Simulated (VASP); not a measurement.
Here is a VASP 6.6.1 calculation.

File POSCAR:

```
CdS
1.0
    0.0000000000      2.9253211580      2.9253211580
    2.9253211580      0.0000000000      2.9253211580
    2.9253211580      2.9253211580      0.0000000000
Cd S
1 1
Direct
    0.0000000000      0.0000000000      0.0000000000
    0.7500000000      0.7500000000      0.7500000000
```

INCAR.step1

```
  PREC = Accurate
  ENCUT = 550
  ISMEAR = 0
  SIGMA = 0.02
  LREAL = False
  LASPH = True
  NELM = 120
  NBANDS = 16
  GGA = PE
  ALGO = Normal
  EDIFF = 1E-5
  LWAVE = True
  LCHARG = False
  GGA_COMPAT = False
```

File INCAR.step2:

```
  PREC = Accurate
  ENCUT = 550
  EDIFF = 1E-6
  ISMEAR = 0
  SIGMA = 0.02
  LREAL = False
  LASPH = True
  NELM = 120
  ALGO = Normal
  ISIF = 2
  LWAVE = False
  LCHARG = True
  METAGGA = R2SCAN
  LMIXTAU = True
  LUSE_VDW = True
  IVDW_NL = 2
  BPARAM = 11.95
  CPARAM = 0.0093
  LELF = True
  LVHAR = True
  NBANDS = 16
  ISTART = 1
  GGA_COMPAT = False
```

File KPOINTS:

```
regular mesh
0
Gamma
  8 8 8
```

Potentials or basis: VASP PAW PBE potentials, release 64 (Cd, S).

Launch:

```console
$ cat potpaw_PBE.64/Cd/POTCAR potpaw_PBE.64/S/POTCAR > POTCAR
$ cp INCAR.step1 INCAR
$ mpirun -np 1 vasp_std > vasp.out
$ cp INCAR.step2 INCAR
$ mpirun -np 1 vasp_std > vasp.out
```

Estimate the pressure.

0.4 GPa.

Estimate the band gap on the k mesh.

1.51 eV.

Caveat: the PAW data sets were made with another functional, which shifts forces and pressure a little.

Timing: the VASP run behind this (2 atoms in its input) took 1.9 min of wall time on one MPI rank of Intel Xeon 8481C. The host was shared with other jobs.
